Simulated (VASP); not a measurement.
A run of VASP 6.6.1:

INCAR

```
SYSTEM = MoAs3
ALGO = Normal
EDIFF = 1E-6
ENCUT = 400
GGA = PE
GGA_COMPAT = .FALSE.
ISIF = 2
ISMEAR = 1
LASPH = .TRUE.
LCHARG = .FALSE.
LREAL = .FALSE.
LWAVE = .FALSE.
NBANDS = 39
NELM = 120
PREC = Accurate
SIGMA = 0.15
```

File KPOINTS:

```
k-points
0
G
  3 3 3
  0 0 0
```

The input POSCAR:

```
MoAs3
1.0
    4.7737460000      0.6065860000      0.7003180000
    0.8676130000      5.6966390000     -0.1866360000
    0.7413030000     -0.8666810000      5.6244220000
Mo As
2 6
Direct
    0.9163339749      0.9492545436      0.0752846949
    0.1493646149      0.3170458906      0.3169083772
    0.4088051950      0.8584170224      0.3099772533
    0.7939942159      0.7610995931      0.6400087231
    0.1142384432      0.2750538276      0.8579048137
    0.6651563909      0.1770228647      0.5299088237
    0.3330950713      0.6289315712      0.6328175230
    0.5512031699      0.4396523548      1.0197395315
```

Potentials or basis: VASP PAW PBE potentials, release 64 (Mo_sv, As).

Run with:

```sh
$ cat potpaw_PBE.64/Mo_sv/POTCAR potpaw_PBE.64/As/POTCAR > POTCAR
$ mpirun -np 1 vasp_std > vasp.out
```

Hardware: 1 thread of Intel(R) Xeon(R) Processor (Emerald Rapids), on a shared host.

Problem. How long does it take, and how much memory?

Solution. Run time: 71 s on 1 thread of Intel(R) Xeon(R) Processor (Emerald Rapids), with other jobs on the host, peak memory 0.23 GiB. Counts: scf iterations 15, k points 14.
